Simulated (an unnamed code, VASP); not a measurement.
**One calculation of BSbH2, two programs**

```
CELL_PARAMETERS angstrom
3.58237 0.00000 0.00000
-1.79118 3.10242 0.00000
0.00000 0.00000 32.00000
ATOMIC_POSITIONS crystal
B 0.33333 0.66667 0.51039
Sb 0.66667 0.33333 0.48899
H 0.33333 0.66667 0.54805
H 0.66667 0.33333 0.43539
```

Change from the starting cell: biaxial strain -0.040, atoms relaxed.

Alike in both runs: functional PBE; dispersion D3(BJ); k mesh 9 × 9 × 1; occupations gaussian, width 0.02 eV; no spin polarisation.

The unnamed code relaxed the structure, and its values are those at the end. VASP's run is a single point on that final structure, the one shown.

```csv
,VASP,unnamed code
version,VASP 6.6.1,unnamed code
potentials or method,"VASP PAW PBE potentials, release 64 (B, Sb, H), cutoff 420 eV","scalar-relativistic, plane waves, PAW"
valence electrons in the cell,10,20
```

```tsv
	VASP	unnamed code	unnamed code less VASP
gap on the k mesh at the Fermi level (eV)	2.74	2.75	+0.012
least direct gap on the mesh (eV)	3.05	3.05	+0.008
rms of the force components (eV/Å)	0.040	0.003	-0.0369
```

VASP's potentials hold 10 valence electrons a cell and the unnamed code's 20, so a difference there can come from the potentials and not from the codes. The unnamed code's warnings: stress scf threshold loose.

Neither program's run includes spin-orbit coupling.
